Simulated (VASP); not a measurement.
Runs of VASP 6.6.1 on AcSb3. The structure is that of space group Pm-3m (No. 221), or close to it. The cells are those of the table. 

| cell | k mesh | smearing | gap on the mesh (eV) | pressure (GPa) |
| --- | --- | --- | --- | --- |
| a = 5.112 Å, 4 atoms | 4 × 4 × 4 | gaussian 0.05 eV | none | -7.1 |
| a = 4.850 Å, 4 atoms | 6 × 6 × 6 | gaussian 0.05 eV | none | 0.1 |
| a = 4.850 Å, 4 atoms | 6 × 6 × 6 | tetrahedron | none | (a) |
| a = 4.843 Å, 4 atoms | 4 × 4 × 4 | gaussian 0.05 eV | none | 0.1 |
| a = 5.200 Å, 4 atoms | 4 × 4 × 4 | gaussian 0.05 eV | none | -8.5 |

Alike in all rows: task single point; level PBEsol; potentials or basis VASP PAW PBE potentials, release 64 (Ac, Sb); no spin polarisation; cutoff (eV) 500.

**Question.** Fill in the values left out.

**Answer.** (a) 0.6.

Caveats: the PAW data sets were made with another functional, which shifts forces and pressure a little; spin-orbit coupling is left out, which moves the levels of the heavy elements; the cell stands under tension (at least some runs); tetrahedron occupations give inexact forces and stress in metals (at least some runs).

A k mesh can miss the band edges, and the runs leave out spin-orbit coupling on Ac, Sb.

A gap of «none» marks levels without a gap at the run's occupations.

Time and hardware: 5 timed runs behind this (PBEsol single point; inputs of 4 atoms) took 32 to 69 s of wall time each (median 58 s), on one MPI rank of Intel Xeon 8259CL. Launch command: `mpirun -np 1 vasp_std > vasp.out`. The hosts were shared, so the times are rough.
